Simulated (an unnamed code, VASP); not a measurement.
## Two plane-wave programs on MgBrF

```
CELL_PARAMETERS angstrom
3.40487 0.00000 0.00000
-1.70243 2.94870 0.00000
0.00000 0.00000 29.37415
ATOMIC_POSITIONS crystal
Mg 0.33333 0.66667 0.31515
F 0.66667 0.33333 0.34915
Br 0.66667 0.33333 0.25487
```

Alike in both runs: task single point; functional PBE; k mesh 12 × 12 × 1; no spin polarisation.

```csv
,VASP,unnamed code
version,VASP 6.6.1,unnamed code
potentials or method,"VASP PAW PBE potentials, release 64 (Mg, F, Br)","plane waves, PAW"
plane-wave cutoff (eV),520,420
occupations,"gaussian, width 0.01 eV",fixed
valence electrons in the cell,16,24
```

```tsv
	VASP	unnamed code	unnamed code less VASP
gap on the k mesh at the Fermi level (eV)	1.98	2.00	+0.026
rms of the force components (eV/Å)	0.071	0.079	+0.0087
```

Atom by atom the forces differ by 0.009 eV/Å (rms over components). VASP's potentials hold 16 valence electrons a cell and the unnamed code's 24, so a difference there can come from the potentials and not from the codes.

How long it took:

- unnamed code: 6.7 s of wall time on 2 threads of an Arm Neoverse V1, started by `dft run input.yaml --threads 2 --pin off --max-ram 2764MiB --backend cpu --events-out ev --progress --plain --runs-dir out`.

Each time is that of a single run on a host shared with other jobs, which can slow it. A time includes anything else that the run computed. The unnamed code was a development build.
